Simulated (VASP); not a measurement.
A run of VASP 6.6.1 is set up as follows.

INCAR

```
SYSTEM = P
PREC = Accurate
ENCUT = 520
EDIFF = 1E-6
ISMEAR = 0
SIGMA = 0.05
LREAL = .False.
LASPH = .True.
NELM = 80
ALGO = Normal
ISIF = 2
LWAVE = .False.
LCHARG = .False.
GGA = PS
NBANDS = 30
```

Contents of KPOINTS:

```
regular mesh
0
Gamma
  6 6 6
  0 0 0
```

File POSCAR:

```
P
1.0
    4.2906738628     -3.7866075200     -0.0096600381
    4.2906738628      3.7866075200     -0.0096600381
   -0.0317518223      0.0000000000      5.2942619569
P
8
Direct
    0.8512742797      0.8512742797      0.2375644293
    0.1487257203      0.1487257203      0.7624355707
    0.7191783959      0.7191783959      0.5855434286
    0.2808216041      0.2808216041      0.4144565714
    0.5015958456      0.7783891987      0.2493767515
    0.2216108013      0.4984041544      0.7506232485
    0.4984041544      0.2216108013      0.7506232485
    0.7783891987      0.5015958456      0.2493767515
```

Potentials or basis: VASP PAW PBE potentials, release 64 (P).

Run with:

```console
$ cat potpaw_PBE.64/P/POTCAR > POTCAR
$ mpirun -np 1 vasp_std > vasp.out
```

Problem. Predict the largest force.

Solution. 2.663 eV/Å.

Problem. Predict the pressure.

Solution. 7.8 GPa.

Problem. Estimate the band gap on the k mesh.

Solution. 1.94 eV (least direct gap 2.46 eV).

Stress tensor (GPa, compression positive):
```
10.41  0.00 -0.18
 0.00 10.57  0.00
-0.18  0.00  2.52
```

Caveat: the cell differs from its parent crystal (strain -0.050 along x and y, +0.000 along z); the stress differs along the axes, from 3 to 11 GPa; this functional lacks dispersion, which holds the molecules together, so the pressure and a relaxed volume are unreliable; the PAW data sets were made with another functional, which shifts forces and pressure a little. A k mesh can miss the band edges.

Cost: the PBEsol single point behind this (8 atoms in its input) needed 3.7 min of wall time on one MPI rank of AMD EPYC 9R45 (Zen 5). The host was shared, so the time is rough.
